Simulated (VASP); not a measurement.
# PtSe2 (Pba2) in VASP: single point with PBE

Aim: the single point of PtSe2 with PBE.

All numbers are computed with VASP 6.6.1; they aren't measurements. Logs are shortened: lines on timing, memory, paths and dates and some standing lists are left out, and cuts for length are marked.

### Step 1. The cell of the first run

Symmetry: Pba2, No. 32, orthorhombic system. The conventional cell has a = 5.425 Å, b = 7.479 Å, c = 3.790 Å, α = 90.00°, β = 90.00°, γ = 90.00°. Within 2.7 Å of Pt (site symmetry 2) lie 2 Se at 2.04 Å. Se (site symmetry 1) has 1 Pt at 2.04 Å and 2 Se at 2.80 Å within 2.8 Å.

The cell was generated, and may not be a known phase.

### Step 2. Single point, PBE

INCAR

```
  PREC = Accurate
  ENCUT = 520
  EDIFF = 1E-6
  ISMEAR = 0
  SIGMA = 0.1
  LREAL = False
  LASPH = True
  NELM = 100
  ALGO = Normal
  ISIF = 2
  LWAVE = False
  LCHARG = False
  GGA = PE
  NBANDS = 31
```

KPOINTS

```
regular mesh
0
Gamma
  4 4 4
```

POSCAR

```
PtSe2
1.0
    5.4250687700      0.0000000000      0.0000000000
    0.0000000000      7.4789105600      0.0000000000
    0.0000000000      0.0000000000      3.7899142500
Pt Se
2 4
Direct
    0.0000000000      0.0000000000      0.4200158700
    0.5000000000      0.5000000000      0.4200158700
    0.3130510100      0.7044885000      0.6579793000
    0.6869489900      0.2955115000      0.6579793000
    0.1869489900      0.2044885000      0.6579793000
    0.8130510100      0.7955115000      0.6579793000
```

Potentials or basis: VASP PAW PBE potentials, release 64 (Pt, Se).

The run is started by

```
> cat potpaw_PBE.64/Pt/POTCAR potpaw_PBE.64/Se/POTCAR > POTCAR
> mpirun -np 1 vasp_std > vasp.out
```

OUTCAR:

```text
PREC = Accurate
   ENCUT = 520
   EDIFF = 1E-6
   ISMEAR = 0
   LREAL = False
   LASPH = True
   NELM = 100
   ISIF = 2
   GGA = PE

 ion  position               nearest neighbor table
   1  0.000  0.000  0.420-   5 2.04   6 2.04   3 2.93   4 2.93
   2  0.500  0.500  0.420-   3 2.04   4 2.04   5 2.93   6 2.93
   3  0.313  0.704  0.658-   2 2.04   1 2.93
   4  0.687  0.296  0.658-   2 2.04   1 2.93
   5  0.187  0.204  0.658-   1 2.04   2 2.93
   6  0.813  0.796  0.658-   1 2.04   2 2.93

  LATTYP: Found a simple orthorhombic cell.
 ALAT       =     3.7899142500
 B/A-ratio  =     1.4314489490
 C/A-ratio  =     1.9733719727

  Lattice vectors:

 A1 = (   0.0000000000,   0.0000000000,   3.7899142500)
 A2 = (   5.4250687700,   0.0000000000,   0.0000000000)
 A3 = (   0.0000000000,   7.4789105600,   0.0000000000)

Analysis of symmetry for initial positions (statically):
=====================================================================
 Subroutine PRICEL returns:
 Original cell was already a primitive cell.

 Routine SETGRP: Setting up the symmetry group for a
 simple orthorhombic supercell.

 Subroutine GETGRP returns: Found  4 space group operations
 (whereof  2 operations were pure point group operations)
 out of a pool of  8 trial point group operations.

The static configuration has the point symmetry C_2 .
 The point group associated with its full space group is C_2v.

Analysis of symmetry for dynamics (positions and initial velocities):
=====================================================================
 Subroutine PRICEL returns:
 Original cell was already a primitive cell.

 Routine SETGRP: Setting up the symmetry group for a
 simple orthorhombic supercell.

 Subroutine GETGRP returns: Found  4 space group operations
 (whereof  2 operations were pure point group operations)
 out of a pool of  8 trial point group operations.

The dynamic configuration has the point symmetry C_2 .
 The point group associated with its full space group is C_2v.

 Subroutine INISYM returns: Found  4 space group operations
 (whereof  2 operations are pure point group operations),
 and found     1 'primitive' translations

----------------------------------------------------------------------------------------

                                     Primitive cell

  volume of cell :     153.7705

  direct lattice vectors                    reciprocal lattice vectors
     5.425068770  0.000000000  0.000000000     0.184329461  0.000000000  0.000000000
     0.000000000  7.478910560  0.000000000     0.000000000  0.133709314  0.000000000
     0.000000000  0.000000000  3.789914250     0.000000000  0.000000000  0.263858213

  length of vectors
     5.425068770  7.478910560  3.789914250     0.184329461  0.133709314  0.263858213

  position of ions in fractional coordinates (direct lattice)
     0.000000000  0.000000000  0.420015870
     0.500000000  0.500000000  0.420015870
     0.313051010  0.704488500  0.657979300
     0.686948990  0.295511500  0.657979300
     0.186948990  0.204488500  0.657979300
     0.813051010  0.795511500  0.657979300

  ion indices of the primitive-cell ions
   primitive index   ion index
                 1           1
                 2           2
                 3           3
                 4           4
                 5           5
                 6           6

----------------------------------------------------------------------------------------

 KPOINTS: regular mesh

Automatic generation of k-mesh.
 Grid dimensions read from file:
 generate k-points for:    4    4    4

 Generating k-lattice:

  Cartesian coordinates                     Fractional coordinates (reciprocal lattice)
     0.046082365  0.000000000  0.000000000     0.250000000  0.000000000  0.000000000
     0.000000000  0.033427328  0.000000000     0.000000000  0.250000000  0.000000000
     0.000000000  0.000000000  0.065964553     0.000000000  0.000000000  0.250000000

  Length of vectors
     0.046082365  0.033427328  0.065964553

  Shift w.r.t. Gamma in fractional coordinates (k-lattice)
     0.000000000  0.000000000  0.000000000

 Subroutine IBZKPT returns following result:
 ===========================================

 Found     27 irreducible k-points:

 Following reciprocal coordinates:
            Coordinates               Weight
  0.000000  0.000000  0.000000      1.000000
  0.250000  0.000000  0.000000      2.000000
  0.500000  0.000000  0.000000      1.000000
  0.000000  0.250000  0.000000      2.000000
  0.250000  0.250000  0.000000      4.000000
  0.500000  0.250000  0.000000      2.000000
[... 16 lines left out ...]
  0.250000  0.250000  0.500000      4.000000
  0.500000  0.250000  0.500000      2.000000
 [... further k-points ...]
   k-points           NKPTS =     27   k-points in BZ     NKDIM =     27   number of bands    NBANDS=     31
   number of dos      NEDOS =    301   number of ions     NIONS =      6
   total plane-waves  NPLWV =  62720
   dimension x,y,z NGX =    40 NGY =   56 NGZ =   28
   dimension x,y,z NGXF=    80 NGYF=  112 NGZF=   56
   ions per type =               2   4
   NGX,Y,Z   is equivalent  to a cutoff of  12.26, 12.45, 12.28 a.u.
   NGXF,Y,Z  is equivalent  to a cutoff of  24.52, 24.90, 24.56 a.u.
 SYSTEM =  unknown system
   PREC   = accura    normal or accurate (medium, high low for compatibility)
   ISTART =      0    job   : 0-new  1-cont  2-samecut
   ICHARG =      2    charge: 1-file 2-atom 10-const
   ISPIN  =      1    spin polarized calculation?
   LNONCOLLINEAR =      F non collinear calculations
   LSORBIT =      F    spin-orbit coupling
   LASPH  =      T    aspherical Exc in radial PAW
   ENCUT  =  520.0 eV  38.22 Ry    6.18 a.u.  10.09 13.91  7.05*2*pi/ulx,y,z
   NELM   =    100;   NELMIN=  2; NELMDL= -5     # of ELM steps
   EDIFF  = 0.1E-05   stopping-criterion for ELM
   LREAL  =      F    real-space projection
   EDIFFG = 0.1E-04   stopping-criterion for IOM
   NSW    =      0    number of steps for IOM
   IBRION =     -1    ionic relax: 0-MD 1-quasi-New 2-CG
   NFREE  =      0    steps in history (QN), initial steepest desc. (CG)
   ISIF   =      2    stress and relaxation
   ISYM   =      2    0-nonsym 1-usesym 2-fastsym
   POTIM  = 0.5000    time-step for ionic-motion
   TEBEG  =    0.0;   TEEND  =   0.0 temperature during run
   PSTRESS=    0.0 pullay stress
   NELECT =      44.0000    total number of electrons
   NUPDOWN=      -1.0000    fix difference up-down
   EMIN   =  10.00;   EMAX   =-10.00  energy-range for DOS
   EFERMI =   0.00;   METHOD = LEGACY
   ISMEAR =     0;   SIGMA  =   0.10  broadening in eV -4-tet -1-fermi 0-gaus
   EFERMI_NEDOS =   21; number of points for ismear=-14 and -15
   IALGO  =     38    algorithm
   IMIX   =      4    mixing-type and parameters
     AMIX     =   0.40;   BMIX     =  1.00
     AMIX_MAG =   1.60;   BMIX_MAG =  1.00
  volume/ion in A,a.u.               =      25.63       172.95
  Fermi-wavevector in a.u.,A,eV,Ry     =   1.078785  2.038607 15.834136  1.163776
  Thomas-Fermi vector in A             =   2.214732
   LORBIT       =      0    0 simple, 1 ext, 2 COOP (PROOUT), +10 PAW based schemes
   GGA     = PE    functional components
   LHFCALC =     F    Hartree Fock is set to
   AEXX    =    0.0000 exact exchange contribution
   IVDW    =     0    specifies the selected vdW correction
   LEPSILON=     F    determine dielectric tensor
   LRPA    =     F    only Hartree local field effects (RPA)
 non-spin polarized calculation
 Gauss-broadening in eV      SIGMA  =   0.10
  energy-cutoff  :      520.00
  volume of cell :      153.77
 maximum number of plane-waves:      4176
   NGX = 21   NGY = 27   NGZ = 15

 number of electron      44.0000001 magnetization

 Free energy of the ion-electron system (eV)
  ---------------------------------------------------
  ext. energy  EPLUGINS =         0.00000000
  ---------------------------------------------------
  free energy    TOTEN  =       -20.01546014 eV

  energy without entropy =      -19.99236122  energy(sigma->0) =      -20.00391068

 E-fermi :   3.8104     XC(G=0):  -9.2664

 val. band max:        3.7821797192   @ k =   0.5000   0.2500   0.0000
 cond. band min:       3.8226547936   @ k =   0.0000   0.0000   0.5000
 fundamental gap:      0.0404750744
 Fermi energy:         3.8104360002

 k-point     1 :       0.0000    0.0000    0.0000
  band No.  band energies     occupation
      1     -11.5951      2.00000
      2     -10.6857      2.00000
      3      -9.6749      2.00000
      4      -8.8995      2.00000
      5      -3.4590      2.00000
      6      -2.8195      2.00000
[... 23 lines left out ...]
     30      10.2571      0.00000
     31      10.3018      0.00000

 k-point     2 :       0.2500    0.0000    0.0000
  band No.  band energies     occupation
      1     -11.3739      2.00000
      2     -10.4923      2.00000
      3     -10.0341      2.00000
      4      -9.2749      2.00000
      5      -3.0241      2.00000
      6      -2.8366      2.00000
[... 23 lines left out ...]
     30       9.8732      0.00000
     31      10.1417      0.00000

 k-point     3 :       0.5000    0.0000    0.0000
  band No.  band energies     occupation
      1     -10.7713      2.00000
      2     -10.7713      2.00000
      3      -9.9605      2.00000
      4      -9.9605      2.00000
      5      -2.6820      2.00000
      6      -2.6820      2.00000
[... 23 lines left out ...]
     30       9.4839      0.00000
     31      11.4860      0.00000

 k-point     4 :       0.0000    0.2500    0.0000
  band No.  band energies     occupation
      1     -11.5008      2.00000
      2     -10.8915      2.00000
      3      -9.4899      2.00000
      4      -8.9755      2.00000
      5      -3.3743      2.00000
      6      -2.9234      2.00000
[... 635 lines left out ...]
     30       9.7750      0.00000
     31      10.7270      0.00000

 k-point    23 :       0.2500    0.2500    0.5000
  band No.  band energies     occupation
      1     -10.9679      2.00000
      2     -10.4996      2.00000
      3      -9.5899      2.00000
      4      -9.2112      2.00000
      5      -3.0083      2.00000
      6      -2.8461      2.00000
[... 23 lines left out ...]
     30      10.2419      0.00000
     31      10.5091      0.00000

 k-point    24 :       0.5000    0.2500    0.5000
  band No.  band energies     occupation
      1     -10.4421      2.00000
      2     -10.4421      2.00000
      3      -9.8292      2.00000
      4      -9.8292      2.00000
      5      -2.8696      2.00000
      6      -2.8696      2.00000
[... 23 lines left out ...]
     30       9.7230      0.00000
     31      11.1714      0.00000

 [... further k-points ...]

------------------------ aborting loop because EDIFF is reached ----------------------------------------

  FORCE on cell =-STRESS in cart. coord.  units (eV):
  Direction    XX          YY          ZZ          XY          YZ          ZX
  --------------------------------------------------------------------------------------
  -------------------------------------------------------------------------------------
  Total       18.1384653     38.0755966     12.9769892      0.0000000      0.0000000      0.0000000
  in kB      188.9897059    396.7202127    135.2108534      0.0000000      0.0000000      0.0000000
  external PRESSURE =     240.3069240 kB  Pullay stress =       0.0000000 kB

 VOLUME and BASIS-vectors are now :
 -----------------------------------------------------------------------------
  energy-cutoff  :      520.00
  volume of cell :      153.77
      direct lattice vectors                 reciprocal lattice vectors
     5.425068770  0.000000000  0.000000000     0.184329461  0.000000000  0.000000000
     0.000000000  7.478910560  0.000000000     0.000000000  0.133709314  0.000000000
     0.000000000  0.000000000  3.789914250     0.000000000  0.000000000  0.263858213

 POSITION                                       TOTAL-FORCE (eV/Angst)
 -----------------------------------------------------------------------------------
      0.00000      0.00000      1.59182         0.000000      0.000000     -7.398098
      2.71253      3.73946      1.59182         0.000000      0.000000     -7.398098
      1.69832      5.26881      2.49369        -4.011949      6.146844      3.699049
      3.72675      2.21010      2.49369         4.011949     -6.146844      3.699049
      1.01421      1.52935      2.49369         4.011949      6.146844      3.699049
      4.41086      5.94956      2.49369        -4.011949     -6.146844      3.699049
 -----------------------------------------------------------------------------------
    total drift:                                0.000000      0.000000      0.000446

  FREE ENERGIE OF THE ION-ELECTRON SYSTEM (eV)
  ---------------------------------------------------
  free  energy   TOTEN  =       -20.0154601391 eV

  energy  without entropy=      -19.9923612239  energy(sigma->0) =      -20.00391068
```

Run time: 63 s. Hardware: 1 thread of Intel Xeon 6975P-C (Granite Rapids), shared host; peak memory 0.3 GiB.

What came out:

* Free energy: -20.0155 eV
* Pressure: 24.0 GPa
* Largest force: 8.220 eV/Å
* Band gap on the k mesh: zero (bands 22 and 23 overlap by 0.29 eV)

Forces on the atoms (eV/Å):
```
Pt   0.000  0.000 -7.398
Pt   0.000  0.000 -7.398
Se  -4.012  6.147  3.699
Se   4.012 -6.147  3.699
Se   4.012  6.147  3.699
Se  -4.012 -6.147  3.699
```

Stress tensor (GPa, compression positive):
```
18.90  0.00  0.00
 0.00 39.67  0.00
 0.00  0.00 13.52
```

Caveat: the k points lie up to 0.41 Å⁻¹ apart; spin-orbit coupling is left out, which moves the levels of the heavy elements; forces of over 1 eV/Å act on the atoms, so gaps and moduli don't describe the material at rest.

The gap in the log of VASP goes by the Fermi energy; the results here count the filled bands.